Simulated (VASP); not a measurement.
# W (I4/mmm) in VASP: electric field gradients with PBEsol

Aim: the electric field gradients of W with PBEsol.

Everything below comes from runs of VASP 6.6.1. Logs are shortened: lines on timing, memory, paths and dates and some standing lists are left out, and cuts for length are marked.

### Step 1. The cell of the first run

Symmetry: I4/mmm, No. 139, tetragonal system. The conventional cell has a = 2.871 Å, b = 2.871 Å, c = 4.019 Å, α = 90.00°, β = 90.00°, γ = 90.00°. W (site symmetry 4/mmm) has 12 W at 2.86 to 2.87 Å within 3.8 Å.

### Step 2. Electric field gradients, PBEsol (zz strain of -1 %)

Contents of INCAR:

```
ALGO = Normal
EDIFF = 1E-8
ENCUT = 400
GGA = PS
GGA_COMPAT = F
ISIF = 2
ISMEAR = -1
LASPH = T
LCHARG = F
LEFG = T
LREAL = F
LWAVE = F
NBANDS = 13
NELM = 120
PREC = Accurate
SIGMA = 0.05
```

Contents of KPOINTS:

```
k-points
0
Gamma
  14 14 14
```

Contents of POSCAR:

```
W
1.0
    0.0000000000      2.0300000000      2.0097000000
    2.0300000000      0.0000000000      2.0097000000
    2.0300000000      2.0300000000      0.0000000000
W
1
Direct
    0.0000000000      0.0000000000      0.0000000000
```

Potentials or basis: VASP PAW PBE potentials, release 64 (W_sv).

Started as:

```bash
$ cat potpaw_PBE.64/W_sv/POTCAR > POTCAR
$ mpirun -np 1 vasp_std > vasp.out
```

OUTCAR:

```text
EDIFF = 1E-8
   ENCUT = 400
   GGA = PS
   ISIF = 2
   ISMEAR = -1
   LASPH = T
   LREAL = F
   NELM = 120
   PREC = Accurate

 ion  position               nearest neighbor table
   1  0.000  0.000  0.000-

  LATTYP: Found a body centered tetragonal cell.
 ALAT       =     2.8708535316
 C/A-ratio  =     1.4000714267

  Lattice vectors:

 A1 = (   0.0000000000,  -2.0300000000,  -2.0097000000)
 A2 = (   0.0000000000,   2.0300000000,  -2.0097000000)
 A3 = (   2.0300000000,   0.0000000000,   2.0097000000)

Analysis of symmetry for initial positions (statically):
=====================================================================
 Subroutine PRICEL returns:
 Original cell was already a primitive cell.

 Routine SETGRP: Setting up the symmetry group for a
 body centered tetragonal supercell.

 Subroutine GETGRP returns: Found 16 space group operations
 (whereof 16 operations were pure point group operations)
 out of a pool of 16 trial point group operations.

The static configuration has the point symmetry D_4h.

Analysis of symmetry for dynamics (positions and initial velocities):
=====================================================================
 Subroutine PRICEL returns:
 Original cell was already a primitive cell.

 Routine SETGRP: Setting up the symmetry group for a
 body centered tetragonal supercell.

 Subroutine GETGRP returns: Found 16 space group operations
 (whereof 16 operations were pure point group operations)
 out of a pool of 16 trial point group operations.

The dynamic configuration has the point symmetry D_4h.

 Subroutine INISYM returns: Found 16 space group operations
 (whereof 16 operations are pure point group operations),
 and found     1 'primitive' translations

----------------------------------------------------------------------------------------

                                     Primitive cell

  volume of cell :      16.5635

  direct lattice vectors                    reciprocal lattice vectors
     0.000000000  2.030000000  2.009700000    -0.246305419  0.246305419  0.248793352
     2.030000000  0.000000000  2.009700000     0.246305419 -0.246305419  0.248793352
     2.030000000  2.030000000  0.000000000     0.246305419  0.246305419 -0.248793352

  length of vectors
     2.856535330  2.856535330  2.870853532     0.428054729  0.428054729  0.428054729

  position of ions in fractional coordinates (direct lattice)
     0.000000000  0.000000000  0.000000000

  ion indices of the primitive-cell ions
   primitive index   ion index
                 1           1

----------------------------------------------------------------------------------------

 KPOINTS: k-points

Automatic generation of k-mesh.
 Grid dimensions read from file:
 generate k-points for:   14   14   14

 Generating k-lattice:

  Cartesian coordinates                     Fractional coordinates (reciprocal lattice)
    -0.017593244  0.017593244  0.017770954     0.071428571  0.000000000  0.000000000
     0.017593244 -0.017593244  0.017770954     0.000000000  0.071428571  0.000000000
     0.017593244  0.017593244 -0.017770954    -0.000000000 -0.000000000  0.071428571

  Length of vectors
     0.030575338  0.030575338  0.030575338

  Shift w.r.t. Gamma in fractional coordinates (k-lattice)
     0.000000000  0.000000000  0.000000000

 Subroutine IBZKPT returns following result:
 ===========================================

 Found    244 irreducible k-points:

 Following reciprocal coordinates:
            Coordinates               Weight
  0.000000  0.000000  0.000000      1.000000
  0.071429  0.000000  0.000000      8.000000
  0.142857 -0.000000  0.000000      8.000000
  0.214286 -0.000000  0.000000      8.000000
  0.285714  0.000000  0.000000      8.000000
  0.357143 -0.000000  0.000000      8.000000
[... 16 lines left out ...]
  0.214286  0.142857  0.000000      8.000000
  0.285714  0.142857  0.000000      8.000000
 [... further k-points ...]
   k-points           NKPTS =    244   k-points in BZ     NKDIM =    244   number of bands    NBANDS=     13
   number of dos      NEDOS =    301   number of ions     NIONS =      1
   total plane-waves  NPLWV =   8000
   dimension x,y,z NGX =    20 NGY =   20 NGZ =   20
   dimension x,y,z NGXF=    40 NGYF=   40 NGZF=   40
   ions per type =               1
   NGX,Y,Z   is equivalent  to a cutoff of  11.64, 11.64, 11.58 a.u.
   NGXF,Y,Z  is equivalent  to a cutoff of  23.28, 23.28, 23.16 a.u.
 SYSTEM =  unknown system
   PREC   = accura    normal or accurate (medium, high low for compatibility)
   ISTART =      0    job   : 0-new  1-cont  2-samecut
   ICHARG =      2    charge: 1-file 2-atom 10-const
   ISPIN  =      1    spin polarized calculation?
   LNONCOLLINEAR =      F non collinear calculations
   LSORBIT =      F    spin-orbit coupling
   LASPH  =      T    aspherical Exc in radial PAW
   ENCUT  =  400.0 eV  29.40 Ry    5.42 a.u.   4.66  4.66  4.68*2*pi/ulx,y,z
   NELM   =    120;   NELMIN=  2; NELMDL= -5     # of ELM steps
   EDIFF  = 0.1E-07   stopping-criterion for ELM
   LREAL  =      F    real-space projection
   EDIFFG = 0.1E-06   stopping-criterion for IOM
   NSW    =      0    number of steps for IOM
   IBRION =     -1    ionic relax: 0-MD 1-quasi-New 2-CG
   NFREE  =      0    steps in history (QN), initial steepest desc. (CG)
   ISIF   =      2    stress and relaxation
   ISYM   =      2    0-nonsym 1-usesym 2-fastsym
   POTIM  = 0.5000    time-step for ionic-motion
   TEBEG  =    0.0;   TEEND  =   0.0 temperature during run
   PSTRESS=    0.0 pullay stress
   NELECT =      14.0000    total number of electrons
   NUPDOWN=      -1.0000    fix difference up-down
   EMIN   =  10.00;   EMAX   =-10.00  energy-range for DOS
   EFERMI =   0.00;   METHOD = LEGACY
   ISMEAR =    -1;   SIGMA  =   0.05  broadening in eV -4-tet -1-fermi 0-gaus
   EFERMI_NEDOS =   21; number of points for ismear=-14 and -15
   IALGO  =     38    algorithm
   IMIX   =      4    mixing-type and parameters
     AMIX     =   0.40;   BMIX     =  1.00
     AMIX_MAG =   1.60;   BMIX_MAG =  1.00
  volume/ion in A,a.u.               =      16.56       111.78
  Fermi-wavevector in a.u.,A,eV,Ry     =   1.547865  2.925041 32.598008  2.395886
  Thomas-Fermi vector in A             =   2.652897
   LORBIT       =      0    0 simple, 1 ext, 2 COOP (PROOUT), +10 PAW based schemes
   GGA     = PS    functional components
   LHFCALC =     F    Hartree Fock is set to
   AEXX    =    0.0000 exact exchange contribution
   IVDW    =     0    specifies the selected vdW correction
   LEPSILON=     F    determine dielectric tensor
   LRPA    =     F    only Hartree local field effects (RPA)
 non-spin polarized calculation
  energy-cutoff  :      400.00
  volume of cell :       16.56
 maximum number of plane-waves:       311
   NGX =  9   NGY =  9   NGZ =  9

 number of electron      14.0000005 magnetization

 Free energy of the ion-electron system (eV)
  ---------------------------------------------------
  ext. energy  EPLUGINS =         0.00000000
  ---------------------------------------------------
  free energy    TOTEN  =       -13.30019947 eV

  energy without entropy =      -13.28979170  energy(sigma->0) =      -13.29499559

 E-fermi :  10.1748     XC(G=0): -13.5052

 val. band max:       10.1735408876   @ k =  -0.4286   0.1429   0.0714
 cond. band min:      10.1748378770   @ k =   0.2143  -0.0000   0.0000
 fundamental gap:      0.0012969894
 Fermi energy:        10.1748234576

 k-point     1 :       0.0000    0.0000    0.0000
  band No.  band energies     occupation
      1     -63.4600      2.00000
      2     -27.0998      2.00000
      3     -27.0998      2.00000
      4     -27.0893      2.00000
      5       1.2347      2.00000
      6       9.5999      1.99998
      7       9.5999      1.99998
      8       9.7270      1.99974
      9      12.6183      0.00000
     10      12.8117      0.00000
     11      23.0105      0.00000
     12      28.0335      0.00000
     13      28.0335      0.00000

 k-point     2 :       0.0714    0.0000    0.0000
  band No.  band energies     occupation
      1     -63.4549      2.00000
      2     -27.1556      2.00000
      3     -27.1077      2.00000
      4     -27.0996      2.00000
      5       1.4562      2.00000
      6       9.4639      2.00000
      7       9.7022      1.99984
      8       9.7969      1.99896
      9      12.5304      0.00000
     10      12.7143      0.00000
     11      23.4529      0.00000
[... 339 lines left out ...]
 k-point    24 :       0.2857    0.1429    0.0000
  band No.  band energies     occupation
      1     -63.3985      2.00000
      2     -27.6659      2.00000
      3     -27.2590      2.00000
      4     -27.2378      2.00000
      5       3.9654      2.00000
      6       7.9428      2.00000
      7       9.8980      1.99215
      8      10.7257      0.00003
      9      12.1412      0.00000
     10      13.7268      0.00000
     11      24.7179      0.00000
     12      27.7529      0.00000
     13      29.8562      0.00000

 [... further k-points ...]
[... 5 lines left out ...]
  --------------------------------------------------------------------------------------
  -------------------------------------------------------------------------------------
  Total       -0.8779629     -0.8779629     -1.2158766      0.0000000      0.0000000      0.0000000
  in kB      -84.9245844    -84.9245844   -117.6106876      0.0000000      0.0000000      0.0000000
  external PRESSURE =     -95.8199521 kB  Pullay stress =       0.0000000 kB

 VOLUME and BASIS-vectors are now :
 -----------------------------------------------------------------------------
  energy-cutoff  :      400.00
  volume of cell :       16.56
      direct lattice vectors                 reciprocal lattice vectors
     0.000000000  2.030000000  2.009700000    -0.246305419  0.246305419  0.248793352
     2.030000000  0.000000000  2.009700000     0.246305419 -0.246305419  0.248793352
     2.030000000  2.030000000  0.000000000     0.246305419  0.246305419 -0.248793352

 POSITION                                       TOTAL-FORCE (eV/Angst)
 -----------------------------------------------------------------------------------
      0.00000      0.00000      0.00000         0.000000     -0.000000      0.000000
 -----------------------------------------------------------------------------------
    total drift:                                0.000000      0.000000      0.000000

  FREE ENERGIE OF THE ION-ELECTRON SYSTEM (eV)
  ---------------------------------------------------
  free  energy   TOTEN  =       -13.3001994744 eV

  energy  without entropy=      -13.2897916999  energy(sigma->0) =      -13.29499559

 Electric field gradients (V/A^2)
---------------------------------------------------------------------
 ion       V_xx      V_yy      V_zz      V_xy      V_xz      V_yz
---------------------------------------------------------------------
   1      -2.731    -2.731     5.462     0.000     0.001     0.001
---------------------------------------------------------------------

 Electric field gradients after diagonalization (V/A^2)
 (convention: |V_zz| > |V_xx| > |V_yy|)
----------------------------------------------------------------------
 ion       V_xx      V_yy      V_zz     asymmetry (V_yy - V_xx)/ V_zz
----------------------------------------------------------------------
   1      -2.731    -2.731     5.462       0.000
----------------------------------------------------------------------

           NMR quadrupolar parameters

 Cq : quadrupolar parameter    Cq=e*Q*V_zz/h
 eta: asymmetry parameters     (V_yy - V_xx)/ V_zz
 Q  : nuclear electric quadrupole moment in mb (millibarn)
----------------------------------------------------------------------
 ion       Cq(MHz)       eta       Q (mb)
----------------------------------------------------------------------
   1       0.013       0.000       1.000
----------------------------------------------------------------------
```

It took 57 s on 1 thread of Intel Xeon (Emerald Rapids), shared host; peak memory 0.15 GiB.

Results:

```yaml
Free_energy: -13.3002 eV
Pressure: -9.6 GPa
Band_gap_on_the_k_mesh: zero (bands 7 and 8 overlap by 3.65 eV)
Largest_electric_field_gradient_by_atom: W +5.5 V/Å²
```

Levels at points of the mesh, in eV from the Fermi level:
| k point | band 4 | band 5 | band 6 | band 7 | band 8 | band 9 | band 10 | band 11 |
| --- | --- | --- | --- | --- | --- | --- | --- | --- |
| (0.00, 0.00, 0.00) | -37.26 | -8.94 | -0.57 | -0.57 | -0.45 | 2.44 | 2.64 | 12.84 |
| (0.50, 0.00, 0.00) | -37.41 | -5.54 | -0.83 | -0.68 | 0.64 | 4.95 | 5.04 | 10.15 |
| (0.50, 0.50, 0.00) | -37.69 | -5.41 | -4.46 | 3.16 | 4.94 | 5.74 | 5.74 | 11.57 |
| (0.50, 0.00, 0.50) | -37.66 | -5.42 | -4.43 | 2.96 | 4.96 | 5.65 | 5.80 | 11.65 |

Electric field gradients, principal values (V/Å²):
```
atom   least  middle  greatest (by size)
 1 W  -2.731  -2.731               5.462
```

Caveat: the cell differs from its parent crystal (zz strain of -1 %); the cell stands under tension; without QUAD_EFG the Cq values of the log hold for a quadrupole moment of 1 mb, not for the nuclei; the PAW data sets were made with another functional, which shifts forces and pressure a little; spin-orbit coupling is left out, which moves the levels of the heavy elements.
